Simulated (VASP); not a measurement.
# Se (P1) in VASP: single point with PBE

Aim: the single point of Se with PBE.

Program: VASP 6.6.1. These are calculated values, not measurements. Logs are shortened: lines on timing, memory, paths and dates and some standing lists are left out, and cuts for length are marked.

## (1) The cell of the first run

The typed cell holds 28 atoms: a = 9.468 Å, b = 9.847 Å, c = 9.184 Å, α = 90.00°, β = 90.00°, γ = 90.00°.

## (2) Single point, PBE

Contents of INCAR:

```
SYSTEM = Se
PREC = Accurate
ENCUT = 500
EDIFF = 1E-6
ISMEAR = 1
SIGMA = 0.1
LREAL = .FALSE.
LASPH = .TRUE.
NELM = 120
ALGO = Normal
ISIF = 2
LWAVE = .FALSE.
LCHARG = .TRUE.
GGA = PE
LELF = .TRUE.
LVHAR = .TRUE.
NBANDS = 104
GGA_COMPAT = .FALSE.
```

Contents of KPOINTS:

```
regular mesh
0
G
  1 1 1
  0 0 0
```

Contents of POSCAR:

```
Se
1.0
    9.4682210000      0.0000000000      0.0000000000
    0.0000000000      9.8469500000      0.0000000000
    0.0000000000      0.0000000000      9.1841750000
Se
28
Direct
    0.6250990000      0.4859570000      0.1412320000
    0.9982760000      0.2633690000      0.1967670000
    0.2974080000      0.5843960000      0.0392330000
    0.7094610000      0.5122010000      0.8868480000
    0.8652570000      0.7977910000      0.4536530000
    0.8364350000      0.1108850000      0.1720490000
    0.4055160000      0.7014170000      0.5695430000
    0.6432330000      0.0931490000      0.3630100000
    0.6070320000      0.5754760000      0.5137790000
    0.5400710000      0.7874550000      0.1900250000
    0.9557710000      0.8335960000      0.6953410000
    0.2242310000      0.6288420000      0.4026360000
    0.2272450000      0.3938290000      0.6756050000
    0.0731030000      0.6493430000      0.9935680000
    0.7518230000      0.0901080000      0.5965700000
    0.5745100000      0.2094370000      0.7265960000
    0.4558910000      0.1417940000      0.9371160000
    0.1807980000      0.9903980000      0.3939120000
    0.1191570000      0.1932520000      0.7093110000
    0.4992840000      0.4393770000      0.3424550000
    0.3510690000      0.8192420000      0.0379660000
    0.0397000000      0.5221310000      0.5354400000
    0.9406060000      0.4471430000      0.9262370000
    0.2228090000      0.0675390000      0.8921730000
    0.0283180000      0.8533180000      0.2559340000
    0.7299890000      0.8433360000      0.0449250000
    0.7066150000      0.8335360000      0.7814040000
    0.2308160000      0.2180160000      0.2994910000
```

Potentials or basis: VASP PAW PBE potentials, release 64 (Se).

Run with:

```bash
cat potpaw_PBE.64/Se/POTCAR > POTCAR
mpirun -np 1 vasp_gam > vasp.out
```

OUTCAR:

```text
SYSTEM = Se
   PREC = Accurate
   ENCUT = 500
   EDIFF = 1E-6
   ISMEAR = 1
   LREAL = .FALSE.
   LASPH = .TRUE.
   NELM = 120
   ISIF = 2
   GGA = PE

 ion  position               nearest neighbor table
   1  0.625  0.486  0.141-  20 2.25   4 2.48
   2  0.998  0.263  0.197-   6 2.16  28 2.44
   3  0.297  0.584  0.039-  14 2.26  21 2.37
   4  0.709  0.512  0.887-  23 2.31   1 2.48
   5  0.865  0.798  0.454-  11 2.41  25 2.45
   6  0.836  0.111  0.172-   2 2.16   8 2.54
[... 20 lines left out ...]
  27  0.707  0.834  0.781-  26 2.43  11 2.49
  28  0.231  0.218  0.299-   2 2.44  18 2.45

  LATTYP: Found a simple orthorhombic cell.
 ALAT       =     9.1841750000
 B/A-ratio  =     1.0309277643
 C/A-ratio  =     1.0721648923

  Lattice vectors:

 A1 = (   0.0000000000,   0.0000000000,   9.1841750000)
 A2 = (   9.4682210000,   0.0000000000,   0.0000000000)
 A3 = (   0.0000000000,   9.8469500000,   0.0000000000)

Analysis of symmetry for initial positions (statically):
=====================================================================
 Subroutine PRICEL returns:
 Original cell was already a primitive cell.

 Routine SETGRP: Setting up the symmetry group for a
 simple orthorhombic supercell.

 Subroutine GETGRP returns: Found  1 space group operations
 (whereof  1 operations were pure point group operations)
 out of a pool of  8 trial point group operations.

The static configuration has the point symmetry C_1 .

Analysis of symmetry for dynamics (positions and initial velocities):
=====================================================================
 Subroutine PRICEL returns:
 Original cell was already a primitive cell.

 Routine SETGRP: Setting up the symmetry group for a
 simple orthorhombic supercell.

 Subroutine GETGRP returns: Found  1 space group operations
 (whereof  1 operations were pure point group operations)
 out of a pool of  8 trial point group operations.

The dynamic configuration has the point symmetry C_1 .

 Subroutine INISYM returns: Found  1 space group operations
 (whereof  1 operations are pure point group operations),
 and found     1 'primitive' translations

----------------------------------------------------------------------------------------

                                     Primitive cell

[... 120 lines left out ...]
   EDIFFG = 0.1E-04   stopping-criterion for IOM
   NSW    =      0    number of steps for IOM
   IBRION =     -1    ionic relax: 0-MD 1-quasi-New 2-CG
   NFREE  =      0    steps in history (QN), initial steepest desc. (CG)
   ISIF   =      2    stress and relaxation
   ISYM   =      2    0-nonsym 1-usesym 2-fastsym
   POTIM  = 0.5000    time-step for ionic-motion
   TEBEG  =    0.0;   TEEND  =   0.0 temperature during run
   PSTRESS=    0.0 pullay stress
   NELECT =     168.0000    total number of electrons
   NUPDOWN=      -1.0000    fix difference up-down
   EMIN   =  10.00;   EMAX   =-10.00  energy-range for DOS
   EFERMI =   0.00;   METHOD = LEGACY
   ISMEAR =     1;   SIGMA  =   0.10  broadening in eV -4-tet -1-fermi 0-gaus
   EFERMI_NEDOS =   21; number of points for ismear=-14 and -15
   IALGO  =     38    algorithm
   IMIX   =      4    mixing-type and parameters
     AMIX     =   0.40;   BMIX     =  1.00
     AMIX_MAG =   1.60;   BMIX_MAG =  1.00
  volume/ion in A,a.u.               =      30.58       206.37
  Fermi-wavevector in a.u.,A,eV,Ry     =   0.951279  1.797656 12.312340  0.904931
  Thomas-Fermi vector in A             =   2.079734
   LORBIT       =      0    0 simple, 1 ext, 2 COOP (PROOUT), +10 PAW based schemes
   GGA     = PE    functional components
   LHFCALC =     F    Hartree Fock is set to
   AEXX    =    0.0000 exact exchange contribution
   IVDW    =     0    specifies the selected vdW correction
   LEPSILON=     F    determine dielectric tensor
   LRPA    =     F    only Hartree local field effects (RPA)
 non-spin polarized calculation
 Methfessel and Paxton  Order N= 1 SIGMA  =   0.10
  energy-cutoff  :      500.00
  volume of cell :      856.27
 maximum number of plane-waves:     10857
 NGX is ok and might be reduce to    70

 number of electron     168.0000000 magnetization

 Free energy of the ion-electron system (eV)
  ---------------------------------------------------
  ext. energy  EPLUGINS =         0.00000000
  ---------------------------------------------------
  free energy    TOTEN  =       -88.70763176 eV

  energy without entropy =      -88.70930956  energy(sigma->0) =      -88.70819103

 E-fermi :   2.2470     XC(G=0):  -8.2009

 val. band max:        2.1840766128   @ k =   0.0000   0.0000   0.0000
 cond. band min:       2.3043332773   @ k =   0.0000   0.0000   0.0000
 fundamental gap:      0.1202566645
 Fermi energy:         2.2470270015

 k-point     1 :       0.0000    0.0000    0.0000
  band No.  band energies     occupation
      1     -14.3271      2.00000
      2     -13.8814      2.00000
      3     -13.7756      2.00000
      4     -13.6859      2.00000
      5     -13.4616      2.00000
      6     -13.2672      2.00000
[... 88 lines left out ...]
     95       3.5351     -0.00000
     96       3.7600     -0.00000
 [bands above 96 left out]

------------------------ aborting loop because EDIFF is reached ----------------------------------------

  FORCE on cell =-STRESS in cart. coord.  units (eV):
  Direction    XX          YY          ZZ          XY          YZ          ZX
  --------------------------------------------------------------------------------------
  -------------------------------------------------------------------------------------
  Total       18.0610323     26.4871566     19.0699074      0.9397603     -0.8181942     -3.1137479
  in kB       33.7942555     49.5604969     35.6819761      1.7583990     -1.5309349     -5.8261782
  external PRESSURE =      39.6789095 kB  Pullay stress =       0.0000000 kB

 VOLUME and BASIS-vectors are now :
 -----------------------------------------------------------------------------
  energy-cutoff  :      500.00
  volume of cell :      856.27
      direct lattice vectors                 reciprocal lattice vectors
     9.468221000  0.000000000  0.000000000     0.105616462  0.000000000  0.000000000
     0.000000000  9.846950000  0.000000000     0.000000000  0.101554288  0.000000000
     0.000000000  0.000000000  9.184175000     0.000000000  0.000000000  0.108882943

 POSITION                                       TOTAL-FORCE (eV/Angst)
 -----------------------------------------------------------------------------------
      5.91858      4.78519      1.29710         1.348071     -0.686784     -0.499594
      9.45190      2.59338      1.80714         0.869872      2.445505     -0.281360
      2.81592      5.75452      0.36032         1.333138     -1.563804      0.066914
      6.71733      5.04362      8.14497         0.860738      0.341067     -1.230597
      8.19244      7.85581      4.16643        -0.430353     -0.808690      0.166511
      7.91955      1.09188      1.58013        -1.195715     -1.165696      0.073638
[... 20 lines left out ...]
      6.69039      8.20779      7.17655         0.193905      0.382911     -0.290594
      2.18542      2.14679      2.75058        -0.011026     -1.202092      0.558572
 -----------------------------------------------------------------------------------
    total drift:                               -0.000289      0.000055      0.000056

  FREE ENERGIE OF THE ION-ELECTRON SYSTEM (eV)
  ---------------------------------------------------
  free  energy   TOTEN  =       -88.7076317626 eV

  energy  without entropy=      -88.7093095565  energy(sigma->0) =      -88.70819103
```

OSZICAR:

```text
N       E                     dE             d eps       ncg     rms          rms(c)
DAV:   1     0.148073359246E+04    0.14807E+04   -0.74601E+04   208   0.139E+03
DAV:   2     0.901983168809E+02   -0.13905E+04   -0.13414E+04   288   0.251E+02
DAV:   3    -0.833377891333E+02   -0.17354E+03   -0.16938E+03   240   0.956E+01
DAV:   4    -0.901521797286E+02   -0.68144E+01   -0.66855E+01   288   0.193E+01
DAV:   5    -0.902985086727E+02   -0.14633E+00   -0.14570E+00   288   0.286E+00    0.220E+01
DAV:   6    -0.890706214208E+02    0.12279E+01   -0.21403E+00   296   0.390E+00    0.138E+01
DAV:   7    -0.890307782028E+02    0.39843E-01   -0.53322E+00   280   0.451E+00    0.449E+00
DAV:   8    -0.887227275479E+02    0.30805E+00   -0.11229E+00   272   0.299E+00    0.111E+00
DAV:   9    -0.887092381550E+02    0.13489E-01   -0.28163E-01   248   0.118E+00    0.731E-01
DAV:  10    -0.887069919779E+02    0.22462E-02   -0.46258E-02   240   0.536E-01    0.379E-01
DAV:  11    -0.887070990154E+02   -0.10704E-03   -0.64365E-03   256   0.190E-01    0.165E-01
DAV:  12    -0.887074174721E+02   -0.31846E-03   -0.16121E-03   256   0.962E-02    0.660E-02
DAV:  13    -0.887075402207E+02   -0.12275E-03   -0.30769E-04   232   0.449E-02    0.354E-02
DAV:  14    -0.887075984731E+02   -0.58252E-04   -0.10582E-04   256   0.259E-02    0.209E-02
DAV:  15    -0.887076216495E+02   -0.23176E-04   -0.33271E-05   224   0.164E-02    0.126E-02
DAV:  16    -0.887076299888E+02   -0.83393E-05   -0.13278E-05   232   0.100E-02    0.559E-03
DAV:  17    -0.887076313628E+02   -0.13739E-05   -0.19830E-06   144   0.405E-03    0.281E-03
DAV:  18    -0.887076317626E+02   -0.39979E-06   -0.71789E-07   128   0.219E-03
   1 F= -.88707632E+02 E0= -.88708191E+02  d E =0.167779E-02
```

stdout:

```text
POSCAR found type information on POSCAR Se
 POSCAR found :  1 types and      28 ions
 scaLAPACK will be used
 -----------------------------------------------------------------------------
|                                                                             |
|                                                                             |
|     You have a (more or less) 'large supercell' and for larger cells it     |
|     might be more efficient to use real-space projection operators.         |
|     Therefore, try LREAL= Auto in the INCAR file.                           |
|     Mind: For very accurate calculation, you might also keep the            |
|     reciprocal projection scheme (i.e. LREAL=.FALSE.).                      |
|                                                                             |
 -----------------------------------------------------------------------------

 LDA part: xc-table for (Slater+PW92), standard interpolation
 POSCAR, INCAR and KPOINTS ok, starting setup
 FFT: planning ... GRIDC
 FFT: planning ... GRID_SOFT
 FFT: planning ... GRID
 WAVECAR not read
 entering main loop
```

Run time: 4.7 min. Hardware: 1 thread of Intel Xeon 8481C, shared host; peak memory 0.64 GiB.

What came out:

* Free energy: -88.7076 eV
* Pressure: 4.0 GPa
* Largest force: 2.611 eV/Å

Forces in eV/Å, atoms in the order of the input:
```
Se   1.348 -0.687 -0.500
Se   0.870  2.446 -0.281
Se   1.333 -1.564  0.067
Se   0.861  0.341 -1.231
Se  -0.430 -0.809  0.167
Se  -1.196 -1.166  0.074
Se  -1.083  1.062  0.753
Se   0.053 -0.252  0.044
Se   0.475 -0.538  0.110
Se  -0.568 -0.084  1.322
Se   0.052 -0.032  0.151
Se   0.179 -0.155  0.348
Se   0.653  1.665  0.042
Se  -1.809  0.987 -0.098
Se  -0.043 -0.078 -0.536
Se   0.058  0.813 -0.157
Se  -0.153  0.025  0.151
Se   0.684  0.498 -0.047
Se  -1.084 -1.298 -0.982
Se  -1.122 -1.045  1.053
Se  -0.029  0.714 -0.503
Se   0.414 -0.026  0.276
Se  -0.816 -0.186 -0.472
Se  -0.230 -0.429  0.860
Se   0.311  0.281 -0.390
Se   1.087  0.334 -0.488
Se   0.194  0.383 -0.291
Se  -0.011 -1.202  0.559
```

Stress tensor (GPa, compression positive):
```
 3.38  0.18 -0.58
 0.18  4.96 -0.15
-0.58 -0.15  3.57
```

Caveat: the k points lie up to 0.68 Å⁻¹ apart; forces of over 1 eV/Å act on the atoms, so gaps and moduli don't describe the material at rest.
